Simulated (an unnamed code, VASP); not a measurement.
One calculation of Te2Mo, two programs

The input INCAR:

```
SYSTEM = Te2Mo
ALGO = Normal ; DIPOL = 0.5 0.5 0.402
EDIFF = 1E-6 ; ENCUT = 520
GGA = PE ; IDIPOL = 3
ISIF = 2 ; ISMEAR = 0
IVDW = 12 ; LASPH = .True.
LCHARG = .False. ; LDIPOL = .True.
LREAL = .False. ; LWAVE = .False.
NBANDS = 35 ; NELM = 80
PREC = Accurate ; SIGMA = 0.05
```

File KPOINTS:

```
k-points
0
Gamma
  9 9 1
  0 0 0
```

File POSCAR:

```
Te2Mo
1.0
    3.5038817003      0.0000000000      0.0000000000
   -1.7519408501      3.0344505643      0.0000000000
    0.0000000000      0.0000000000     24.7677199090
Te Mo
4 2
Direct
    0.3333333333      0.6666666667      0.1816881011
    0.3333333333      0.6666666667      0.3284056823
    0.5000000000      1.0000000000      0.4749674172
    0.5000000000      1.0000000000      0.6216849983
    0.6666666667      0.3333333333      0.2550468917
    0.1666666667      1.3333333333      0.5483262077
```

Input for the unnamed code:

```yaml
crystal:
  lattice:
    - [3.5038817003, 0.0, 0.0]
    - [-1.7519408501, 3.0344505643, 0.0]
    - [0.0, 0.0, 24.767719909]
  atoms:
    - { symbol: Te, position: [0.3333333333, 0.6666666667, 0.1816881011] }
    - { symbol: Mo, position: [0.6666666667, 0.3333333333, 0.2550468917] }
    - { symbol: Te, position: [0.3333333333, 0.6666666667, 0.3284056823] }
    - { symbol: Te, position: [0.5, 1.0, 0.4749674172] }
    - { symbol: Mo, position: [0.1666666667, 1.3333333333, 0.5483262077] }
    - { symbol: Te, position: [0.5, 1.0, 0.6216849983] }
basis:
  ecutwfc: 420
kpoints:
  mp_grid: { grid: [9, 9, 1] }
hamiltonian:
  xc: pbe
  pseudopotentials: { kind: paw, paw: { folder: soft_1 } }
  dispersion: d3bj
scf:
  occupations: { method: gaussian, width: 0.05 }
output:
  forces: true
  eigenvalues: true
efield:
  axis: 3
  dipole_correction: true
  ramp_width: 0.04
```

Alike in both runs: task single point; functional PBE; dispersion D3(BJ); k mesh 9 × 9 × 1; occupations gaussian, width 0.05 eV; no spin polarisation.

|  | VASP | unnamed code |
| --- | --- | --- |
| version | VASP 6.6.1 | unnamed code |
| potentials or method | VASP PAW PBE potentials, release 64 (Te, Mo_sv) | scalar-relativistic, plane waves, PAW |
| plane-wave cutoff (eV) | 520 | 420 |
| valence electrons in the cell | 52 | 92 |

|  | VASP | unnamed code | unnamed code less VASP |
| --- | --- | --- | --- |
| gap on the k mesh at the Fermi level (eV) | 1.09 | 1.09 | -0.004 |
| least direct gap on the mesh (eV) | 1.16 | 1.16 | 0.000 |
| rms of the force components (eV/Å) | 0.031 | 0.032 | +0.0013 |

VASP's potentials hold 52 valence electrons a cell and the unnamed code's 92, so a difference there can come from the potentials and not from the codes.

Spin-orbit coupling is off throughout.

How long it took:

|  | unnamed code | VASP |
| --- | --- | --- |
| wall time | 20 s | not given |
| run on | 1 thread | 1 core |
| processor | Intel Xeon 6975P-C (Granite Rapids) | Intel Xeon 8259CL |
| launch command | `dft run input.yaml --threads 1 --pin off --max-ram 3072MiB --backend cpu --events-out ev --progress --plain --runs-dir out` | `mpirun -np 1 vasp_std > vasp.out` |

Each run was timed once on a host shared with other jobs, which can slow it. A time includes anything else that the run computed. The unnamed code was a development build. These times show the scale of the cost.
